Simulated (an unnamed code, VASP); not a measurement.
## AlN in VASP and in the unnamed code

File INCAR:

```
SYSTEM = AlN
PREC = Accurate
ENCUT = 520
EDIFF = 1E-6
ISMEAR = 0
SIGMA = 0.05
LREAL = .FALSE.
LASPH = .TRUE.
NELM = 100
ALGO = Normal
ISIF = 2
LWAVE = .FALSE.
LCHARG = .FALSE.
GGA = CA
IBRION = 2
NSW = 50
EDIFFG = -0.01
```

The input KPOINTS:

```
Automatic mesh
0
G
  9 9 6
  0 0 0
```

File POSCAR:

```
AlN
1.0
    3.0268000000      0.0000000000      0.0000000000
   -1.5134000000      2.6212856922      0.0000000000
    0.0000000000      0.0000000000      4.3504000000
Al N
2 2
Direct
    0.3333333333      0.6666666667      0.0015210172
    0.6666666667      0.3333333333      0.5015210172
    0.3333333333      0.6666666667      0.3834789828
    0.6666666667      0.3333333333      0.8834789828
```

Input for the unnamed code:

```yaml
crystal:
  lattice:
    - [3.0268, 0.0, 0.0]
    - [-1.5134, 2.6212856922, 0.0]
    - [0.0, 0.0, 4.3504]
  atoms:
    - { symbol: Al, position: [0.3333333333, 0.6666666667, 0.0015210172] }
    - { symbol: Al, position: [0.6666666667, 0.3333333333, 0.5015210172] }
    - { symbol: "N", position: [0.3333333333, 0.6666666667, 0.3834789828] }
    - { symbol: "N", position: [0.6666666667, 0.3333333333, 0.8834789828] }
basis:
  ecutwfc: 520.0
kpoints:
  mp_grid: { grid: [9, 9, 6] }
hamiltonian:
  xc: lda
  pseudopotentials: { kind: paw, paw: { folder: soft_1 } }
scf:
  occupations: { method: gaussian, width: 0.05 }
output:
  forces: true
  stress: true
  eigenvalues: true
relax:
  adjacent_minimum: "off"
  f_tol: 0.01
  max_steps: 30
```

Alike in both runs: task relaxation of the atoms; functional LDA; k mesh 9 × 9 × 6; occupations gaussian, width 0.05 eV; no spin polarisation.

|  | VASP | unnamed code |
| --- | --- | --- |
| version | VASP 6.6.1 | unnamed code |
| potentials or method | VASP PAW LDA potentials, release 64 (Al, N), cutoff 520 eV | scalar-relativistic, plane waves, PAW |
| valence electrons in the cell | 16 | 16 |

```csv
,VASP,unnamed code,unnamed code less VASP
"gap on the k mesh at the Fermi level, each at its own relaxed structure (eV)",4.65,4.67,+0.016
```

LDA's correlation is that of Perdew and Zunger in VASP and of Perdew and Wang (1992) in the unnamed code. The unnamed code's warnings: stress scf threshold loose.

Cost of the runs:

- unnamed code: 11 s of wall time on 1 thread of an Intel Xeon Platinum 8259CL (Skylake/Cascade Lake), started by `dft run input.yaml --threads 1 --pin off --max-ram 2048MiB --backend cpu --events-out ev --progress --plain --runs-dir out`.

Each run was timed once on a shared host, so it is rough. The unnamed code's time covers its whole relaxation, of 5 steps. The unnamed code was a development build.
